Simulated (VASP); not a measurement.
# CdSe (P6_3mc) in VASP: a series of runs, part 2 of 2

VASP 6.6.1. The steps go on from the part before.

## Step 4: Relaxation of shape and atoms at fixed volume, r2SCAN (30.60 Å³/atom)

File POSCAR:

```
CdSe
1.0
    4.4258708104      0.0000000000      0.0000000000
   -2.2129354052      3.8329165557      0.0000000000
    0.0000000000      0.0000000000      7.2148889460
Cd Se
2 2
Direct
    0.3333333333      0.6666666667      0.0045109635
    0.6666666667      0.3333333333      0.5045109635
    0.3333333333      0.6666666667      0.3804890365
    0.6666666667      0.3333333333      0.8804890365
```

File INCAR.step1:

```
PREC     = Accurate       # precision mode
ENCUT    = 600            # plane-wave cutoff, eV
ISMEAR   = 0              # smearing method
SIGMA    = 0.02           # smearing width, eV
LREAL    = F              # projectors in reciprocal space
LASPH    = T              # aspherical terms in the spheres
NELM     = 60             # most SCF steps
GGA      = PE             # functional
ALGO     = Normal         # electronic algorithm
EDIFF    = 1E-4           # SCF threshold, eV
LWAVE    = T              # write WAVECAR
LCHARG   = F              # write CHGCAR
```

File INCAR.step2:

```
PREC     = Accurate       # precision mode
ENCUT    = 600            # plane-wave cutoff, eV
EDIFF    = 1E-6           # SCF threshold, eV
ISMEAR   = 0              # smearing method
SIGMA    = 0.02           # smearing width, eV
LREAL    = F              # projectors in reciprocal space
LASPH    = T              # aspherical terms in the spheres
NELM     = 60             # most SCF steps
ALGO     = Normal         # electronic algorithm
ISIF     = 4              # what is computed and relaxed
LWAVE    = F              # write WAVECAR
LCHARG   = F              # write CHGCAR
METAGGA  = R2SCAN         # meta-GGA
LMIXTAU  = T            
IBRION   = 2              # ionic algorithm
NSW      = 50             # ionic steps
EDIFFG   = -0.01          # ionic threshold
ISTART   = 1
```

File KPOINTS:

```
regular mesh
0
Gamma
  6 6 4
```

Potentials or basis: VASP PAW PBE potentials, release 64 (Cd, Se).

On the command line:

```
cat potpaw_PBE.64/Cd/POTCAR potpaw_PBE.64/Se/POTCAR > POTCAR
cp INCAR.step1 INCAR
mpirun -np 1 vasp_std > vasp.out
cp INCAR.step2 INCAR
mpirun -np 1 vasp_std > vasp.out
```

OUTCAR:

```text
PREC = Accurate
   ENCUT = 600
   EDIFF = 1E-6
   ISMEAR = 0
   LREAL = F
   LASPH = T
   NELM = 60
   ISIF = 4
   METAGGA = R2SCAN
   IBRION = 2
   NSW = 50
   EDIFFG = -0.01
   ISTART = 1

 ion  position               nearest neighbor table
   1  0.333  0.667  0.005-   4 2.71   4 2.71   4 2.71   3 2.71
   2  0.667  0.333  0.505-   3 2.71   3 2.71   3 2.71   4 2.71
   3  0.333  0.667  0.380-   2 2.71   2 2.71   2 2.71   1 2.71
   4  0.667  0.333  0.880-   1 2.71   1 2.71   1 2.71   2 2.71

  LATTYP: Found a hexagonal cell.
 ALAT       =     4.4258708104
 C/A-ratio  =     1.6301625725

  Lattice vectors:

 A1 = (   4.4258708104,   0.0000000000,   0.0000000000)
 A2 = (  -2.2129354052,   3.8329165557,   0.0000000000)
 A3 = (   0.0000000000,   0.0000000000,   7.2148889460)

Analysis of symmetry for initial positions (statically):
=====================================================================
 Subroutine PRICEL returns:
 Original cell was already a primitive cell.

 Routine SETGRP: Setting up the symmetry group for a
 hexagonal supercell.

 Subroutine GETGRP returns: Found 12 space group operations
 (whereof  6 operations were pure point group operations)
 out of a pool of 24 trial point group operations.

The static configuration has the point symmetry C_3v.
 The point group associated with its full space group is C_6v.

Analysis of symmetry for dynamics (positions and initial velocities):
=====================================================================
 Subroutine PRICEL returns:
 Original cell was already a primitive cell.

 Routine SETGRP: Setting up the symmetry group for a
 hexagonal supercell.

 Subroutine GETGRP returns: Found 12 space group operations
 (whereof  6 operations were pure point group operations)
 out of a pool of 24 trial point group operations.
[... 119 lines left out ...]
   IALGO  =     38    algorithm
   IMIX   =      4    mixing-type and parameters
     AMIX     =   0.40;   BMIX     =  1.00
     AMIX_MAG =   1.60;   BMIX_MAG =  1.00
  volume/ion in A,a.u.               =      30.60       206.49
  Fermi-wavevector in a.u.,A,eV,Ry     =   1.088737  2.057415 16.127649  1.185349
  Thomas-Fermi vector in A             =   2.224925
   LORBIT       =      0    0 simple, 1 ext, 2 COOP (PROOUT), +10 PAW based schemes
   METAGGA = R2SCAN    functional components
   LHFCALC =     F    Hartree Fock is set to
   AEXX    =    0.0000 exact exchange contribution
   IVDW    =     0    specifies the selected vdW correction
   LEPSILON=     F    determine dielectric tensor
   LRPA    =     F    only Hartree local field effects (RPA)
 conjugate gradient relaxation of ions
 non-spin polarized calculation
 Gauss-broadening in eV      SIGMA  =   0.02
  energy-cutoff  :      600.00
  volume of cell :      122.39
 maximum number of plane-waves:      4116
 NGX is ok and might be reduce to    36

 number of electron      36.0000011 magnetization

 Free energy of the ion-electron system (eV)
  ---------------------------------------------------
  ext. energy  EPLUGINS =         0.00000000
  ---------------------------------------------------
  free energy    TOTEN  =       -71.78046709 eV

  energy without entropy =      -71.78046709  energy(sigma->0) =      -71.78046709

 E-fermi :   0.1450     XC(G=0):  -9.0230

 val. band max:        0.0141806606   @ k =   0.0000   0.0000   0.0000
 cond. band min:       0.9672643560   @ k =   0.0000   0.0000   0.0000
 fundamental gap:      0.9530836954
 Fermi energy:         0.1449679064

 k-point     1 :       0.0000    0.0000    0.0000
  band No.  band energies     occupation
      1     -12.5576      2.00000
      2     -12.2434      2.00000
      3      -7.9085      2.00000
      4      -7.9032      2.00000
      5      -7.9032      2.00000
      6      -7.8457      2.00000
[... 514 lines left out ...]
     21       6.1201      0.00000
     22       6.1201      0.00000

------------------------ aborting loop because EDIFF is reached ----------------------------------------

  FORCE on cell =-STRESS in cart. coord.  units (eV):
  Direction    XX          YY          ZZ          XY          YZ          ZX
  --------------------------------------------------------------------------------------
  -------------------------------------------------------------------------------------
  Total       -1.8950253     -1.8950253     -1.8976320      0.0000000      0.0000000     -0.0000000
  in kB      -24.8066344    -24.8066344    -24.8407568      0.0000000      0.0000000     -0.0000000
  external PRESSURE =     -24.8180085 kB  Pullay stress =       0.0000000 kB

 VOLUME and BASIS-vectors are now :
 -----------------------------------------------------------------------------
  energy-cutoff  :      600.00
  volume of cell :      122.39
      direct lattice vectors                 reciprocal lattice vectors
     4.425870810  0.000000000  0.000000000     0.225944236  0.130448966  0.000000000
    -2.212935405  3.832916556  0.000000000     0.000000000  0.260897931  0.000000000
     0.000000000  0.000000000  7.214888946     0.000000000  0.000000000  0.138602272

 POSITION                                       TOTAL-FORCE (eV/Angst)
 -----------------------------------------------------------------------------------
     -0.00000      2.55528      0.03255        -0.000000     -0.000000     -0.002912
      2.21294      1.27764      3.63999         0.000000      0.000000     -0.002912
     -0.00000      2.55528      2.74519         0.000000     -0.000000      0.002912
      2.21294      1.27764      6.35263         0.000000     -0.000000      0.002912
 -----------------------------------------------------------------------------------
    total drift:                               -0.000000     -0.000000      0.002940

  FREE ENERGIE OF THE ION-ELECTRON SYSTEM (eV)
  ---------------------------------------------------
  free  energy   TOTEN  =       -71.7804670868 eV

  energy  without entropy=      -71.7804670868  energy(sigma->0) =      -71.78046709

 reached required accuracy - stopping structural energy minimisation
```

OUTCAR.step1:

```text
PREC = Accurate
   ENCUT = 600
   ISMEAR = 0
   LREAL = F
[... 751 lines left out ...]
     -0.00000      2.55528      0.03255         0.000000     -0.000000     -0.000695
      2.21294      1.27764      3.63999        -0.000000      0.000000     -0.000695
     -0.00000      2.55528      2.74519         0.000000     -0.000000      0.000695
      2.21294      1.27764      6.35263        -0.000000     -0.000000      0.000695
 -----------------------------------------------------------------------------------
    total drift:                               -0.000000     -0.000000     -0.000513

  FREE ENERGIE OF THE ION-ELECTRON SYSTEM (eV)
  ---------------------------------------------------
  free  energy   TOTEN  =       -10.9827312425 eV

  energy  without entropy=      -10.9827312425  energy(sigma->0) =      -10.98273124
```

OSZICAR.step1:

```text
N       E                     dE             d eps       ncg     rms          rms(c)
DAV:   1     0.257573816220E+03    0.25757E+03   -0.18395E+04   924   0.163E+03
DAV:   2     0.360284588857E+01   -0.25397E+03   -0.24881E+03  1038   0.360E+02
DAV:   3    -0.115905320437E+02   -0.15193E+02   -0.15065E+02  1098   0.852E+01
DAV:   4    -0.117651537208E+02   -0.17462E+00   -0.17450E+00  1014   0.858E+00
DAV:   5    -0.117666474390E+02   -0.14937E-02   -0.14935E-02  1104   0.750E-01    0.737E+00
DAV:   6    -0.110129985537E+02    0.75365E+00   -0.17309E+00  1066   0.123E+01    0.596E+00
DAV:   7    -0.109824973635E+02    0.30501E-01   -0.51858E-01  1032   0.395E+00    0.261E+00
DAV:   8    -0.109826987385E+02   -0.20137E-03   -0.49600E-02   996   0.246E+00    0.325E-01
DAV:   9    -0.109824411363E+02    0.25760E-03   -0.87873E-03  1074   0.113E+00    0.102E-01
DAV:  10    -0.109826388320E+02   -0.19770E-03   -0.94862E-04   984   0.346E-01    0.777E-02
DAV:  11    -0.109827696464E+02   -0.13081E-03   -0.35054E-04   816   0.128E-01    0.263E-02
DAV:  12    -0.109827312425E+02    0.38404E-04   -0.10804E-04   636   0.110E-01
   1 F= -.10982731E+02 E0= -.10982731E+02  d E =-.920026E-13
```

It took 2.4 min on 1 thread of Intel Xeon 6975P-C (Granite Rapids), shared host; peak memory 0.32 GiB.

Results:

* Free energy: -71.7805 eV
* Pressure after relaxing: -2.5 GPa
* Band gap on the k mesh: 0.95 eV

Forces on the atoms (eV/Å):
```
Cd   0.000  0.000 -0.003
Cd   0.000  0.000 -0.003
Se   0.000  0.000  0.003
Se   0.000  0.000  0.003
```

Final structure:
```yaml
crystal:
  lattice:
    - [4.42587, 0.00000, 0.00000]
    - [-2.21294, 3.83292, 0.00000]
    - [0.00000, 0.00000, 7.21489]
  atoms:
    - { symbol: Cd, position: [0.33333, 0.66667, 0.00451] }
    - { symbol: Cd, position: [0.66667, 0.33333, 0.50451] }
    - { symbol: Se, position: [0.33333, 0.66667, 0.38049] }
    - { symbol: Se, position: [0.66667, 0.33333, 0.88049] }
```

Levels at points of the mesh, in eV from the valence-band top:
| k point | band 16 | band 17 | band 18 | band 19 | band 20 | band 21 |
| --- | --- | --- | --- | --- | --- | --- |
| (0.00, 0.00, 0.00) | -0.03 | 0.00 | 0.00 | 0.95 | 2.56 | 6.36 |
| (0.50, 0.00, 0.00) | -1.62 | -1.14 | -0.65 | 3.49 | 3.69 | 5.10 |
| (0.00, 0.00, 0.50) | -0.34 | -0.34 | -0.34 | 2.64 | 2.64 | 6.16 |
| (0.50, 0.00, 0.50) | -1.18 | -1.17 | -1.17 | 3.28 | 3.28 | 5.24 |

Caveat: the relaxation stopped at its first step, so nothing moved; the PAW data sets were made with another functional, which shifts forces and pressure a little.

## Step 5: Relaxation of shape and atoms at fixed volume, r2SCAN (31.75 Å³/atom)

This run uses another cell than the first one, of 31.75 Å³/atom.

File POSCAR:

```
CdSe
1.0
    4.4808561943      0.0000000000      0.0000000000
   -2.2404280971      3.8805352950      0.0000000000
    0.0000000000      0.0000000000      7.3045240608
Cd Se
2 2
Direct
    0.3333333333      0.6666666667      0.0045109635
    0.6666666667      0.3333333333      0.5045109635
    0.3333333333      0.6666666667      0.3804890365
    0.6666666667      0.3333333333      0.8804890365
```

File INCAR.step1:

```
SYSTEM = CdSe
PREC     = Accurate       ! precision mode
ENCUT    = 600            ! plane-wave cutoff, eV
ISMEAR   = 0              ! smearing method
SIGMA    = 0.02           ! smearing width, eV
LREAL    = .FALSE.        ! projectors in reciprocal space
LASPH    = .TRUE.         ! aspherical terms in the spheres
NELM     = 60             ! most SCF steps
GGA      = PE             ! functional
ALGO     = Normal         ! electronic algorithm
EDIFF    = 1E-4           ! SCF threshold, eV
LWAVE    = .TRUE.         ! write WAVECAR
LCHARG   = .FALSE.        ! write CHGCAR
```

File INCAR.step2:

```
SYSTEM = CdSe
PREC     = Accurate       ! precision mode
ENCUT    = 600            ! plane-wave cutoff, eV
EDIFF    = 1E-6           ! SCF threshold, eV
ISMEAR   = 0              ! smearing method
SIGMA    = 0.02           ! smearing width, eV
LREAL    = .FALSE.        ! projectors in reciprocal space
LASPH    = .TRUE.         ! aspherical terms in the spheres
NELM     = 60             ! most SCF steps
ALGO     = Normal         ! electronic algorithm
ISIF     = 4              ! what is computed and relaxed
LWAVE    = .FALSE.        ! write WAVECAR
LCHARG   = .FALSE.        ! write CHGCAR
METAGGA  = R2SCAN         ! meta-GGA
LMIXTAU  = .TRUE.       
IBRION   = 2              ! ionic algorithm
NSW      = 50             ! ionic steps
EDIFFG   = -0.01          ! ionic threshold
ISTART   = 1
```

File KPOINTS:

```
regular mesh
0
G
  6 6 4
  0 0 0
```

On the command line:

```
cat potpaw_PBE.64/Cd/POTCAR potpaw_PBE.64/Se/POTCAR > POTCAR
cp INCAR.step1 INCAR
mpirun -np 1 vasp_std > vasp.out
cp INCAR.step2 INCAR
mpirun -np 1 vasp_std > vasp.out
```

Run time: 2.3 min. Hardware: 1 thread of Intel Xeon 6975P-C (Granite Rapids), shared host; peak memory 0.32 GiB.

It converged, with:

```
Free energy                  : -71.6902 eV
Pressure after relaxing      : -3.8 GPa
Largest force after relaxing : 0.006 eV/Å
Band gap on the k mesh       : 0.86 eV
```

Forces in eV/Å, atoms in the order of the input:
```
Cd   0.000  0.000 -0.006
Cd   0.000  0.000 -0.006
Se   0.000  0.000  0.006
Se   0.000  0.000  0.006
```

Final structure:
```cif
data_structure
_symmetry_space_group_name_H-M 'P 1'
_symmetry_Int_Tables_number 1
_cell_length_a 4.4809
_cell_length_b 4.4809
_cell_length_c 7.3045
_cell_angle_alpha 90.000
_cell_angle_beta 90.000
_cell_angle_gamma 120.000
_cell_volume 127.01
loop_
_atom_site_label
_atom_site_type_symbol
_atom_site_fract_x
_atom_site_fract_y
_atom_site_fract_z
_atom_site_occupancy
Cd1 Cd 0.33333 0.66667 0.00451 1
Cd2 Cd 0.66667 0.33333 0.50451 1
Se1 Se 0.33333 0.66667 0.38049 1
Se2 Se 0.66667 0.33333 0.88049 1
```

Levels at points of the mesh, in eV from the valence-band top:
```
           k point  band 16  band 17  band 18  band 19  band 20  band 21
(0.00, 0.00, 0.00)    -0.03     0.00     0.00     0.86     2.50     6.34
(0.50, 0.00, 0.00)    -1.51    -1.06    -0.61     3.39     3.66     5.10
(0.00, 0.00, 0.50)    -0.32    -0.32    -0.32     2.55     2.55     6.09
(0.50, 0.00, 0.50)    -1.11    -1.09    -1.09     3.24     3.24     5.21
```

Caveat: the relaxation stopped at its first step, so nothing moved; the PAW data sets were made with another functional, which shifts forces and pressure a little.

## Step 6: Single point, PBEsol

This run uses another cell than the first one, of 29.73 Å³/atom.

File INCAR:

```
SYSTEM = CdSe
ALGO = Normal ; EDIFF = 1E-6
ENCUT = 500 ; GGA = PS
GGA_COMPAT = .False. ; ISIF = 2
ISMEAR = 0 ; LASPH = .True.
LCHARG = .False. ; LREAL = .False.
LWAVE = .False. ; NBANDS = 26
NELM = 120 ; PREC = Accurate
SIGMA = 0.02
```

File KPOINTS:

```
k-points
0
Gamma
  6 6 4
  0 0 0
```

File POSCAR:

```
CdSe
1.0
    4.3837171076      0.0000000000      0.0000000000
   -2.1918585538      3.7964103782      0.0000000000
    0.0000000000      0.0000000000      7.1461715220
Cd Se
2 2
Direct
    0.3333333333      0.6666666667      0.0045109626
    0.6666666667      0.3333333333      0.5045109626
    0.3333333333      0.6666666667      0.3804890374
    0.6666666667      0.3333333333      0.8804890374
```

Potentials or basis: VASP PAW PBE potentials, release 64 (Cd, Se).

On the command line:

```
cat potpaw_PBE.64/Cd/POTCAR potpaw_PBE.64/Se/POTCAR > POTCAR
mpirun -np 1 vasp_std > vasp.out
```

It took 48 s on 1 thread of Intel Xeon 8481C, shared host; peak memory 0.24 GiB.

The run converged. Its results:

```yaml
Free_energy: -12.3061 eV
Pressure: -2.3 GPa
Band_gap_on_the_k_mesh: 0.42 eV
```

Forces on the atoms (eV/Å):
```
Cd   0.000  0.000 -0.002
Cd   0.000  0.000 -0.002
Se   0.000  0.000  0.002
Se   0.000  0.000  0.002
```

Levels at points of the mesh, in eV from the valence-band top:
```csv
k point,band 14,band 15,band 16,band 17,band 18,band 19,band 20,band 21,band 22,band 23
"(0.00, 0.00, 0.00)",-0.70,-0.70,-0.04,0.00,0.00,0.42,2.03,5.77,5.77,6.05
"(0.50, 0.00, 0.00)",-3.47,-2.46,-1.70,-1.22,-0.69,3.01,3.22,4.68,5.86,6.36
"(0.00, 0.00, 0.50)",-2.57,-0.37,-0.37,-0.37,-0.37,2.17,2.17,5.66,5.66,6.16
"(0.50, 0.00, 0.50)",-3.99,-1.25,-1.25,-1.24,-1.24,2.80,2.80,4.74,4.74,7.44
```

Caveat: semilocal functionals underestimate gaps, and a narrow one can read as zero; the PAW data sets were made with another functional, which shifts forces and pressure a little.

## Step 7: Summary

| task | level | cell | cutoff (eV) | gap on the mesh (eV) | pressure (GPa) | largest force (eV/Å) |
| --- | --- | --- | --- | --- | --- | --- |
| single point | r2SCAN | a = 4.426, b = 4.426, c = 7.215 Å, angles 90.0, 90.0, 120.0°, 4 atoms | 520 | 0.95 | -2.4 | - |
| relaxation of shape and atoms at fixed volume | r2SCAN | relaxed from a = 4.252, b = 4.252, c = 6.932 Å, angles 90.0, 90.0, 120.0°, 4 atoms | 600 | 1.24 | 3.9 | 0.01 |
| relaxation of shape and atoms at fixed volume | r2SCAN | relaxed from a = 4.426, b = 4.426, c = 7.215 Å, angles 90.0, 90.0, 120.0°, 4 atoms | 600 | 0.95 | -2.5 | - |
| relaxation of shape and atoms at fixed volume | r2SCAN | relaxed from a = 4.481, b = 4.481, c = 7.305 Å, angles 90.0, 90.0, 120.0°, 4 atoms | 600 | 0.86 | -3.8 | 0.01 |
| single point | PBEsol | a = 4.384, b = 4.384, c = 7.146 Å, angles 90.0, 90.0, 120.0°, 4 atoms | 500 | 0.42 | -2.3 | - |

Alike in all rows: potentials or basis VASP PAW PBE potentials, release 64 (Cd, Se); no spin polarisation; k mesh 6 × 6 × 4; smearing gaussian 0.02 eV.

Caveats: the PAW data sets were made with another functional, which shifts forces and pressure a little; the relaxation stopped at its first step, so nothing moved (at least some runs); semilocal functionals underestimate gaps, and a narrow one can read as zero (at least some runs).

Absolute energies hang on the potentials; compare differences alone.
